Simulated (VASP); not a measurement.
Li2Ga, 6 atoms in the cell. The structure is orthorhombic, space group Cmcm (No. 63). The conventional cell has a = 4.338 Å, b = 9.128 Å, c = 4.209 Å, α = 90.00°, β = 90.00°, γ = 90.00°. Within 3.4 Å of Li (site symmetry m2m) lie 7 Li at 2.58 to 3.16 Å and 7 Ga at 2.66 to 3.03 Å. Li (site symmetry m2m) has 5 Ga at 2.57 to 2.93 Å and 9 Li at 2.58 to 3.16 Å within 3.4 Å. Within 3.4 Å of Ga (site symmetry m2m) lie 2 Ga at 2.56 Å and 12 Li at 2.57 to 3.03 Å. 

| Quantity | Value |
| --- | --- |
| Program | VASP 6.6.1 |
| Task | single point |
| Functional | PBEsol |
| Potentials or basis | VASP PAW PBE potentials, release 64 (Li_sv, Ga_d) |
| Cutoff | 520 eV |
| k mesh | 10 × 10 × 8 |
| Occupations | gaussian, width 0.1 eV |
| Spin | no spin polarisation |
| Dipole correction | no |
| Further INCAR settings | ALGO = Fast; EDIFF = 1e-06; NBANDS = 28 |

Potentials or basis: VASP PAW PBE potentials, release 64 (Li_sv, Ga_d).

Run with:

```bash
$ cat potpaw_PBE.64/Li_sv/POTCAR potpaw_PBE.64/Ga_d/POTCAR > POTCAR
$ mpirun -np 1 vasp_std > vasp.out
```

Hardware: 1 thread of Intel(R) Xeon(R) 6975P-C (Granite Rapids) (shared host).

Q: Estimate the wall time of this run.

A: It took 7.6 min on 1 thread of Intel(R) Xeon(R) 6975P-C (Granite Rapids), with other jobs on the host, peak memory 0.42 GiB. Counts: scf iterations 27, k points 155.
